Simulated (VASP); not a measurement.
A run of VASP 6.6.1 is set up as follows.

The input INCAR:

```
ALGO = Normal
EDIFF = 1E-6
ENCUT = 600
GGA = PS
GGA_COMPAT = F
ISIF = 2
ISMEAR = 0
IVDW = 13
LASPH = T
LCHARG = T
LELF = T
LREAL = F
LVHAR = T
LWAVE = F
NBANDS = 16
NELM = 120
PREC = Accurate
SIGMA = 0.01
```

Contents of KPOINTS:

```
k-points
0
Gamma
  4 4 2
```

File POSCAR:

```
MgS
1.0
    4.0346220000      0.0000000000      0.0000000000
   -2.0173110000      3.4940850000      0.0000000000
    0.0000000000      0.0000000000      6.4322940000
Mg S
2 2
Direct
    0.6632101558      0.3302198050      0.4960257816
    0.3373971713      0.6649986549      0.9965396223
    0.3336792887      0.6727602597      0.3779566479
    0.6658602930      0.3308646732      0.8797312529
```

Potentials or basis: VASP PAW PBE potentials, release 64 (Mg, S).

Run with:

```console
$ cat potpaw_PBE.64/Mg/POTCAR potpaw_PBE.64/S/POTCAR > POTCAR
$ mpirun -np 1 vasp_std > vasp.out
```

Problem. What does it give for the band gap on the k mesh?

Solution. 3.27 eV.

Problem. What does it give for the pressure?

Solution. -1.2 GPa.

Stress tensor (GPa, compression positive):
```
-1.53 -0.11 -0.13
-0.11 -0.79  0.19
-0.13  0.19 -1.40
```

Caveat: the k points lie up to 0.49 Å⁻¹ apart; the PAW data sets were made with another functional, which shifts forces and pressure a little.

Run time: the PBEsol+D4 single point behind this (4 atoms in its input) took 24 s on one MPI rank of Intel Xeon 8481C. The host was shared with other jobs.
